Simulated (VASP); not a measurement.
# Rb (Pm-3m) in VASP: a series of runs

Rb is run at these levels: PBE; tasks: single point.

Program: VASP 6.6.1. These are calculated values, not measurements. Logs are shortened: lines on timing, memory, paths and dates and some standing lists are left out, and cuts for length are marked.

### 1 The cell of the first run

The structure is cubic, space group Pm-3m (No. 221). Conventional cell: a = 4.594 Å, b = 4.594 Å, c = 4.594 Å, α = 90.00°, β = 90.00°, γ = 90.00°.

This isn't the form of Rb at room conditions, which is bcc.

### 2 Single point, PBE (96.93 Å³/atom)

INCAR

```
SYSTEM = Rb
PREC     = Accurate       ! precision mode
ENCUT    = 520            ! plane-wave cutoff, eV
EDIFF    = 1E-6           ! SCF threshold, eV
ISMEAR   = -1             ! smearing method
SIGMA    = 0.08           ! smearing width, eV
LREAL    = .False.        ! projectors in reciprocal space
LASPH    = .True.         ! aspherical terms in the spheres
NELM     = 80             ! most SCF steps
ALGO     = Normal         ! electronic algorithm
ISIF     = 2              ! what is computed and relaxed
LWAVE    = .False.        ! write WAVECAR
LCHARG   = .False.        ! write CHGCAR
GGA      = PE             ! functional
NBANDS   = 10             ! bands
```

KPOINTS

```
regular mesh
0
Gamma
  10 10 10
  0 0 0
```

POSCAR

```
Rb
1.0
    4.5936294374      0.0000000000      0.0000000000
    0.0000000000      4.5936294374      0.0000000000
    0.0000000000      0.0000000000      4.5936294374
Rb
1
Direct
    0.0000000000      0.0000000000      0.0000000000
```

Potentials or basis: VASP PAW PBE potentials, release 64 (Rb_sv).

Command:

```bash
$ cat potpaw_PBE.64/Rb_sv/POTCAR > POTCAR
$ mpirun -np 1 vasp_std > vasp.out
```

OUTCAR:

```text
SYSTEM = Rb
   PREC = Accurate
   ENCUT = 520
   EDIFF = 1E-6
   ISMEAR = -1
   LREAL = .False.
   LASPH = .True.
   NELM = 80
   ISIF = 2
   GGA = PE

 ion  position               nearest neighbor table
   1  0.000  0.000  0.000-

  LATTYP: Found a simple cubic cell.
 ALAT       =     4.5936294374

  Lattice vectors:

 A1 = (   4.5936294374,   0.0000000000,   0.0000000000)
 A2 = (   0.0000000000,   4.5936294374,   0.0000000000)
 A3 = (   0.0000000000,   0.0000000000,   4.5936294374)

Analysis of symmetry for initial positions (statically):
=====================================================================
 Subroutine PRICEL returns:
 Original cell was already a primitive cell.

 Routine SETGRP: Setting up the symmetry group for a
 simple cubic supercell.

 Subroutine GETGRP returns: Found 48 space group operations
 (whereof 48 operations were pure point group operations)
 out of a pool of 48 trial point group operations.

The static configuration has the point symmetry O_h .

Analysis of symmetry for dynamics (positions and initial velocities):
=====================================================================
 Subroutine PRICEL returns:
 Original cell was already a primitive cell.

 Routine SETGRP: Setting up the symmetry group for a
 simple cubic supercell.

 Subroutine GETGRP returns: Found 48 space group operations
 (whereof 48 operations were pure point group operations)
 out of a pool of 48 trial point group operations.

The dynamic configuration has the point symmetry O_h .

 Subroutine INISYM returns: Found 48 space group operations
 (whereof 48 operations are pure point group operations),
 and found     1 'primitive' translations

----------------------------------------------------------------------------------------

                                     Primitive cell

  volume of cell :      96.9322

  direct lattice vectors                    reciprocal lattice vectors
     4.593629437  0.000000000  0.000000000     0.217692788  0.000000000  0.000000000
     0.000000000  4.593629437  0.000000000     0.000000000  0.217692788  0.000000000
     0.000000000  0.000000000  4.593629437     0.000000000  0.000000000  0.217692788

  length of vectors
     4.593629437  4.593629437  4.593629437     0.217692788  0.217692788  0.217692788

  position of ions in fractional coordinates (direct lattice)
     0.000000000  0.000000000  0.000000000

  ion indices of the primitive-cell ions
   primitive index   ion index
                 1           1

----------------------------------------------------------------------------------------

 KPOINTS: regular mesh

Automatic generation of k-mesh.
 Grid dimensions read from file:
 generate k-points for:   10   10   10

 Generating k-lattice:

  Cartesian coordinates                     Fractional coordinates (reciprocal lattice)
     0.021769279  0.000000000  0.000000000     0.100000000  0.000000000  0.000000000
     0.000000000  0.021769279  0.000000000     0.000000000  0.100000000  0.000000000
     0.000000000  0.000000000  0.021769279     0.000000000  0.000000000  0.100000000

  Length of vectors
     0.021769279  0.021769279  0.021769279

  Shift w.r.t. Gamma in fractional coordinates (k-lattice)
     0.000000000  0.000000000  0.000000000

 Subroutine IBZKPT returns following result:
 ===========================================

 Found     56 irreducible k-points:

 Following reciprocal coordinates:
            Coordinates               Weight
  0.000000  0.000000  0.000000      1.000000
  0.100000  0.000000  0.000000      6.000000
  0.200000  0.000000  0.000000      6.000000
  0.300000  0.000000  0.000000      6.000000
  0.400000  0.000000  0.000000      6.000000
  0.500000  0.000000  0.000000      3.000000
[... 16 lines left out ...]
  0.200000  0.100000  0.100000     24.000000
  0.300000  0.100000  0.100000     24.000000
 [... further k-points ...]
   k-points           NKPTS =     56   k-points in BZ     NKDIM =     56   number of bands    NBANDS=     10
   number of dos      NEDOS =    301   number of ions     NIONS =      1
   total plane-waves  NPLWV =  46656
   dimension x,y,z NGX =    36 NGY =   36 NGZ =   36
   dimension x,y,z NGXF=    72 NGYF=   72 NGZF=   72
   ions per type =               1
   NGX,Y,Z   is equivalent  to a cutoff of  13.03, 13.03, 13.03 a.u.
   NGXF,Y,Z  is equivalent  to a cutoff of  26.06, 26.06, 26.06 a.u.
 SYSTEM =  Rb
   PREC   = accura    normal or accurate (medium, high low for compatibility)
   ISTART =      0    job   : 0-new  1-cont  2-samecut
   ICHARG =      2    charge: 1-file 2-atom 10-const
   ISPIN  =      1    spin polarized calculation?
   LNONCOLLINEAR =      F non collinear calculations
   LSORBIT =      F    spin-orbit coupling
   LASPH  =      T    aspherical Exc in radial PAW
   ENCUT  =  520.0 eV  38.22 Ry    6.18 a.u.   8.54  8.54  8.54*2*pi/ulx,y,z
   NELM   =     80;   NELMIN=  2; NELMDL= -5     # of ELM steps
   EDIFF  = 0.1E-05   stopping-criterion for ELM
   LREAL  =      F    real-space projection
   EDIFFG = 0.1E-04   stopping-criterion for IOM
   NSW    =      0    number of steps for IOM
   IBRION =     -1    ionic relax: 0-MD 1-quasi-New 2-CG
   NFREE  =      0    steps in history (QN), initial steepest desc. (CG)
   ISIF   =      2    stress and relaxation
   ISYM   =      2    0-nonsym 1-usesym 2-fastsym
   POTIM  = 0.5000    time-step for ionic-motion
   TEBEG  =    0.0;   TEEND  =   0.0 temperature during run
   PSTRESS=    0.0 pullay stress
   NELECT =       9.0000    total number of electrons
   NUPDOWN=      -1.0000    fix difference up-down
   EMIN   =  10.00;   EMAX   =-10.00  energy-range for DOS
   EFERMI =   0.00;   METHOD = LEGACY
   ISMEAR =    -1;   SIGMA  =   0.08  broadening in eV -4-tet -1-fermi 0-gaus
   EFERMI_NEDOS =   21; number of points for ismear=-14 and -15
   IALGO  =     38    algorithm
   IMIX   =      4    mixing-type and parameters
     AMIX     =   0.40;   BMIX     =  1.00
     AMIX_MAG =   1.60;   BMIX_MAG =  1.00
  volume/ion in A,a.u.               =      96.93       654.13
  Fermi-wavevector in a.u.,A,eV,Ry     =   0.741310  1.400872  7.476947  0.549540
  Thomas-Fermi vector in A             =   1.835920
   LORBIT       =      0    0 simple, 1 ext, 2 COOP (PROOUT), +10 PAW based schemes
   GGA     = PE    functional components
   LHFCALC =     F    Hartree Fock is set to
   AEXX    =    0.0000 exact exchange contribution
   IVDW    =     0    specifies the selected vdW correction
   LEPSILON=     F    determine dielectric tensor
   LRPA    =     F    only Hartree local field effects (RPA)
 non-spin polarized calculation
  energy-cutoff  :      520.00
  volume of cell :       96.93
 maximum number of plane-waves:      2631
 NGX is ok and might be reduce to    36
   NGX = 17   NGY = 17   NGZ = 17

 number of electron       9.0000000 magnetization

 Free energy of the ion-electron system (eV)
  ---------------------------------------------------
  ext. energy  EPLUGINS =         0.00000000
  ---------------------------------------------------
  free energy    TOTEN  =        -0.85083502 eV

  energy without entropy =       -0.83295672  energy(sigma->0) =       -0.84189587

 E-fermi :  -0.0938     XC(G=0):  -5.3041

 val. band max:       -0.1613481633   @ k =   0.5000   0.1000   0.0000
 cond. band min:      -0.0915247148   @ k =   0.4000   0.2000   0.2000
 fundamental gap:      0.0698234486
 Fermi energy:        -0.0937967199

 k-point     1 :       0.0000    0.0000    0.0000
  band No.  band energies     occupation
      1     -29.1795      2.00000
      2     -13.2093      2.00000
      3     -13.2093      2.00000
      4     -13.2093      2.00000
      5      -1.9949      2.00000
      6       2.2260      0.00000
      7       2.2260      0.00000
      8       5.6409      0.00000
      9       5.6410      0.00000
     10       5.6412      0.00000

 k-point     2 :       0.1000    0.0000    0.0000
  band No.  band energies     occupation
      1     -29.1791      2.00000
      2     -13.2215      2.00000
      3     -13.2083      2.00000
      4     -13.2083      2.00000
      5      -1.9061      2.00000
      6       2.1798      0.00000
      7       2.2696      0.00000
      8       5.1494      0.00000
      9       5.1494      0.00000
     10       5.2584      0.00000

 k-point     3 :       0.2000    0.0000    0.0000
  band No.  band energies     occupation
      1     -29.1779      2.00000
      2     -13.2532      2.00000
      3     -13.2056      2.00000
      4     -13.2056      2.00000
      5      -1.6470      2.00000
      6       1.9381      0.00000
      7       2.3924      0.00000
      8       4.6728      0.00000
      9       4.6728      0.00000
     10       4.9368      0.00000

 k-point     4 :       0.3000    0.0000    0.0000
  band No.  band energies     occupation
      1     -29.1764      2.00000
      2     -13.2918      2.00000
      3     -13.2023      2.00000
      4     -13.2023      2.00000
      5      -1.2376      2.00000
      6       1.4061      0.00000
      7       2.5660      0.00000
      8       4.3033      0.00000
      9       4.3033      0.00000
     10       5.1473      0.00000

 k-point     5 :       0.4000    0.0000    0.0000
  band No.  band energies     occupation
      1     -29.1753      2.00000
      2     -13.3226      2.00000
      3     -13.1996      2.00000
      4     -13.1996      2.00000
      5      -0.7116      1.99911
      6       0.7270      0.00007
      7       2.7317      0.00000
      8       4.0705      0.00000
      9       4.0705      0.00000
     10       5.7915      0.00000

 k-point     6 :       0.5000    0.0000    0.0000
  band No.  band energies     occupation
      1     -29.1748      2.00000
      2     -13.3342      2.00000
      3     -13.1986      2.00000
      4     -13.1986      2.00000
      5      -0.2629      1.78450
      6       0.2155      0.04099
      7       2.8033      0.00000
      8       3.9911      0.00000
      9       3.9911      0.00000
     10       5.9458      0.00000
[... 183 lines left out ...]
 k-point    21 :       0.5000    0.5000    0.0000
  band No.  band energies     occupation
      1     -29.1702      2.00000
      2     -13.3182      2.00000
      3     -13.3182      2.00000
      4     -13.1883      2.00000
      5       0.7198      0.00008
      6       1.5704      0.00000
      7       2.0138      0.00000
      8       2.0138      0.00000
      9       4.4676      0.00000
     10       4.4676      0.00000

 k-point    22 :       0.1000    0.1000    0.1000
  band No.  band energies     occupation
      1     -29.1782      2.00000
      2     -13.2205      2.00000
      3     -13.2188      2.00000
      4     -13.2188      2.00000
      5      -1.7300      2.00000
      6       2.2406      0.00000
      7       2.2406      0.00000
      8       4.2778      0.00000
      9       5.0473      0.00000
     10       5.0473      0.00000

 k-point    23 :       0.2000    0.1000    0.1000
  band No.  band energies     occupation
      1     -29.1770      2.00000
      2     -13.2508      2.00000
      3     -13.2171      2.00000
      4     -13.2160      2.00000
      5      -1.4740      2.00000
      6       2.0447      0.00000
      7       2.3646      0.00000
      8       3.9275      0.00000
      9       4.5034      0.00000
     10       5.1410      0.00000

 k-point    24 :       0.3000    0.1000    0.1000
  band No.  band energies     occupation
      1     -29.1756      2.00000
      2     -13.2891      2.00000
      3     -13.2136      2.00000
      4     -13.2126      2.00000
      5      -1.0692      1.99999
      6       1.5184      0.00000
      7       2.5515      0.00000
      8       3.9005      0.00000
      9       4.0457      0.00000
     10       5.2573      0.00000

 [... further k-points ...]

------------------------ aborting loop because EDIFF is reached ----------------------------------------

  FORCE on cell =-STRESS in cart. coord.  units (eV):
  Direction    XX          YY          ZZ          XY          YZ          ZX
  --------------------------------------------------------------------------------------
  -------------------------------------------------------------------------------------
  Total        0.0276631      0.0276631      0.0276631      0.0000000      0.0000000     -0.0000000
  in kB        0.4572395      0.4572395      0.4572395      0.0000000      0.0000000     -0.0000000
  external PRESSURE =       0.4572395 kB  Pullay stress =       0.0000000 kB

 VOLUME and BASIS-vectors are now :
 -----------------------------------------------------------------------------
  energy-cutoff  :      520.00
  volume of cell :       96.93
      direct lattice vectors                 reciprocal lattice vectors
     4.593629437  0.000000000  0.000000000     0.217692788  0.000000000  0.000000000
     0.000000000  4.593629437  0.000000000     0.000000000  0.217692788  0.000000000
     0.000000000  0.000000000  4.593629437     0.000000000  0.000000000  0.217692788

 POSITION                                       TOTAL-FORCE (eV/Angst)
 -----------------------------------------------------------------------------------
      0.00000      0.00000      0.00000         0.000000      0.000000      0.000000
 -----------------------------------------------------------------------------------
    total drift:                                0.000000     -0.000000     -0.000000

  FREE ENERGIE OF THE ION-ELECTRON SYSTEM (eV)
  ---------------------------------------------------
  free  energy   TOTEN  =        -0.8508350160 eV

  energy  without entropy=       -0.8329567170  energy(sigma->0) =       -0.84189587
```

It took 43 s on 1 thread of Intel Xeon 8259CL, shared host; peak memory 0.22 GiB.

Results:

```
Free energy            : -0.8508 eV
Pressure               : 0.0 GPa
Band gap on the k mesh : zero (an odd number of electrons rules out a gap without spin polarisation)
```

Levels at points of the mesh, in eV from the Fermi level:
| k point | band 1 | band 2 | band 3 | band 4 | band 5 | band 6 | band 7 | band 8 |
| --- | --- | --- | --- | --- | --- | --- | --- | --- |
| (0.00, 0.00, 0.00) | -29.09 | -13.12 | -13.12 | -13.12 | -1.90 | 2.32 | 2.32 | 5.73 |
| (0.50, 0.00, 0.00) | -29.08 | -13.24 | -13.10 | -13.10 | -0.17 | 0.31 | 2.90 | 4.08 |
| (0.50, 0.50, 0.00) | -29.08 | -13.22 | -13.22 | -13.09 | 0.81 | 1.66 | 2.11 | 2.11 |
| (0.50, 0.50, 0.50) | -29.07 | -13.21 | -13.21 | -13.21 | 1.81 | 1.81 | 1.81 | 3.64 |

### 3 Single point, PBE (100.89 Å³/atom)

This run uses another cell than the first one, of 100.89 Å³/atom.

INCAR

```
ALGO = Normal ; EDIFF = 1E-6
ENCUT = 520 ; GGA = PE
ISIF = 2 ; ISMEAR = -1
LASPH = T ; LCHARG = F
LREAL = F ; LWAVE = F
NBANDS = 10 ; NELM = 80
PREC = Accurate ; SIGMA = 0.08
```

KPOINTS

```
k-points
0
Gamma
  10 10 10
```

POSCAR

```
Rb
1.0
    4.6552962514      0.0000000000      0.0000000000
    0.0000000000      4.6552962514      0.0000000000
    0.0000000000      0.0000000000      4.6552962514
Rb
1
Direct
    0.0000000000      0.0000000000      0.0000000000
```

Potentials or basis: VASP PAW PBE potentials, release 64 (Rb_sv).

Command:

```bash
$ cat potpaw_PBE.64/Rb_sv/POTCAR > POTCAR
$ mpirun -np 1 vasp_std > vasp.out
```

OUTCAR:

```text
EDIFF = 1E-6
   ENCUT = 520
   GGA = PE
   ISIF = 2
   ISMEAR = -1
   LASPH = T
   LREAL = F
   NELM = 80
   PREC = Accurate

 ion  position               nearest neighbor table
   1  0.000  0.000  0.000-

  LATTYP: Found a simple cubic cell.
 ALAT       =     4.6552962514

  Lattice vectors:

 A1 = (   4.6552962514,   0.0000000000,   0.0000000000)
 A2 = (   0.0000000000,   4.6552962514,   0.0000000000)
 A3 = (   0.0000000000,   0.0000000000,   4.6552962514)

Analysis of symmetry for initial positions (statically):
=====================================================================
 Subroutine PRICEL returns:
 Original cell was already a primitive cell.

 Routine SETGRP: Setting up the symmetry group for a
 simple cubic supercell.

 Subroutine GETGRP returns: Found 48 space group operations
 (whereof 48 operations were pure point group operations)
 out of a pool of 48 trial point group operations.

The static configuration has the point symmetry O_h .

Analysis of symmetry for dynamics (positions and initial velocities):
[... 164 lines left out ...]
 k-point     1 :       0.0000    0.0000    0.0000
  band No.  band energies     occupation
      1     -29.2763      2.00000
      2     -13.3111      2.00000
      3     -13.3111      2.00000
      4     -13.3111      2.00000
      5      -2.0280      2.00000
      6       2.1408      0.00000
      7       2.1408      0.00000
      8       5.4072      0.00000
      9       5.4073      0.00000
     10       5.4161      0.00000
[... 287 lines left out ...]
 k-point    24 :       0.3000    0.1000    0.1000
  band No.  band energies     occupation
      1     -29.2730      2.00000
      2     -13.3810      2.00000
      3     -13.3148      2.00000
      4     -13.3140      2.00000
      5      -1.1317      1.99999
      6       1.4074      0.00000
      7       2.4496      0.00000
      8       3.7510      0.00000
      9       3.9094      0.00000
     10       5.0816      0.00000

 [... further k-points ...]

------------------------ aborting loop because EDIFF is reached ----------------------------------------

  FORCE on cell =-STRESS in cart. coord.  units (eV):
  Direction    XX          YY          ZZ          XY          YZ          ZX
  --------------------------------------------------------------------------------------
  -------------------------------------------------------------------------------------
  Total       -0.0231593     -0.0231593     -0.0231593     -0.0000000      0.0000000     -0.0000000
  in kB       -0.3677842     -0.3677842     -0.3677842     -0.0000000      0.0000000     -0.0000000
  external PRESSURE =      -0.3677842 kB  Pullay stress =       0.0000000 kB

 VOLUME and BASIS-vectors are now :
 -----------------------------------------------------------------------------
  energy-cutoff  :      520.00
  volume of cell :      100.89
      direct lattice vectors                 reciprocal lattice vectors
     4.655296251  0.000000000  0.000000000     0.214809100  0.000000000  0.000000000
     0.000000000  4.655296251  0.000000000     0.000000000  0.214809100  0.000000000
     0.000000000  0.000000000  4.655296251     0.000000000  0.000000000  0.214809100

 POSITION                                       TOTAL-FORCE (eV/Angst)
 -----------------------------------------------------------------------------------
      0.00000      0.00000      0.00000         0.000000      0.000000      0.000000
 -----------------------------------------------------------------------------------
    total drift:                                0.000000      0.000000     -0.000000

  FREE ENERGIE OF THE ION-ELECTRON SYSTEM (eV)
  ---------------------------------------------------
  free  energy   TOTEN  =        -0.8509137507 eV

  energy  without entropy=       -0.8327675061  energy(sigma->0) =       -0.84184063
```

OSZICAR:

```text
N       E                     dE             d eps       ncg     rms          rms(c)
DAV:   1     0.465664487917E+02    0.46566E+02   -0.32516E+03  1120   0.653E+02
DAV:   2     0.241544832633E+01   -0.44151E+02   -0.42020E+02  1258   0.125E+02
DAV:   3    -0.686809063366E+00   -0.31023E+01   -0.30944E+01  1428   0.345E+01
DAV:   4    -0.847740214084E+00   -0.16093E+00   -0.15996E+00  1612   0.682E+00
DAV:   5    -0.851155443495E+00   -0.34152E-02   -0.34148E-02  1506   0.913E-01    0.101E+00
DAV:   6    -0.850794987434E+00    0.36046E-03   -0.23327E-03  1662   0.264E-01    0.613E-01
DAV:   7    -0.850825712598E+00   -0.30725E-04   -0.33078E-03  1620   0.315E-01    0.529E-02
DAV:   8    -0.850897901660E+00   -0.72189E-04   -0.14394E-04  1436   0.887E-02    0.315E-02
DAV:   9    -0.850914646606E+00   -0.16745E-04   -0.20545E-05  1528   0.339E-02    0.799E-03
DAV:  10    -0.850913750680E+00    0.89593E-06   -0.90992E-06  1648   0.169E-02
   1 F= -.85091375E+00 E0= -.84184063E+00  d E =-.181462E-01
```

Run time: 50 s. Hardware: 1 thread of Intel Xeon 8259CL, shared host; peak memory 0.23 GiB.

Results:

* Free energy: -0.8509 eV
* Pressure: 0.0 GPa
* Band gap on the k mesh: zero (an odd number of electrons rules out a gap without spin polarisation)

(Part 1 of 2 ends here.)

The gap in the log of VASP goes by the Fermi energy; the results here count the filled bands.